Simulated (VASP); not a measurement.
Wanted: the native input for a VASP 6.6.1 run.

* Task: relaxation of volume and atoms at fixed shape
* Functional: PBE
* Potentials or basis: VASP PAW PBE potentials, release 64 (Mg)
* Cutoff: 600 eV
* k mesh: 9 × 9 × 5
* Occupations: methfessel-paxton, width 0.05 eV
* Spin: no spin polarisation
* Dipole correction: no
* Further INCAR settings: ALGO = Normal; EDIFF = 1e-07; IBRION = 2; EDIFFG = -0.01; NSW = 80; ISIF = 8

The structure of Mg lies in POSCAR:

```
Mg
1.0
    3.2093000000      0.0000000000      0.0000000000
   -1.6046500000      2.7793350000      0.0000000000
    0.0000000000      0.0000000000      5.2103000000
Mg
2
Direct
    0.3333333333      0.6666666667      0.2500000000
    0.6666666667      0.3333333333      0.7500000000
```

These files were run (other wordings do the same):

INCAR

```
ALGO = Normal ; EDIFF = 1E-7
EDIFFG = -0.01 ; ENCUT = 600
GGA = PE ; GGA_COMPAT = F
IBRION = 2 ; ISIF = 8
ISMEAR = 1 ; LASPH = T
LCHARG = F ; LREAL = F
LWAVE = F ; NELM = 120
NELMIN = 4 ; NSW = 80
PREC = Accurate ; SIGMA = 0.05
```

KPOINTS

```
k-points
0
Gamma
  9 9 5
```

Potentials or basis: VASP PAW PBE potentials, release 64 (Mg).

Command:

```console
$ cat potpaw_PBE.64/Mg/POTCAR > POTCAR
$ mpirun -np 1 vasp_std > vasp.out
```

Results of the run:

```json
{"Relaxed volume": "22.83 Å³/atom", "Relaxed cell": "a = 3.190 Å, b = 3.190 Å, c = 5.179 Å, α = 90.00°, β = 90.00°, γ = 120.00°", "Space group after relaxing (to 0.1 Å)": "P6_3/mmc (No. 194)", "Energy gained by relaxing": "0.9 meV/atom", "Ionic steps": "3", "Pressure after relaxing": "0.0 GPa", "Band gap on the k mesh": "zero (bands 2 and 3 overlap by 2.23 eV)"}
```

Wall time 20 s on 1 thread of Intel(R) Xeon(R) Processor (Emerald Rapids), with other jobs on the host, peak memory 0.19 GiB.
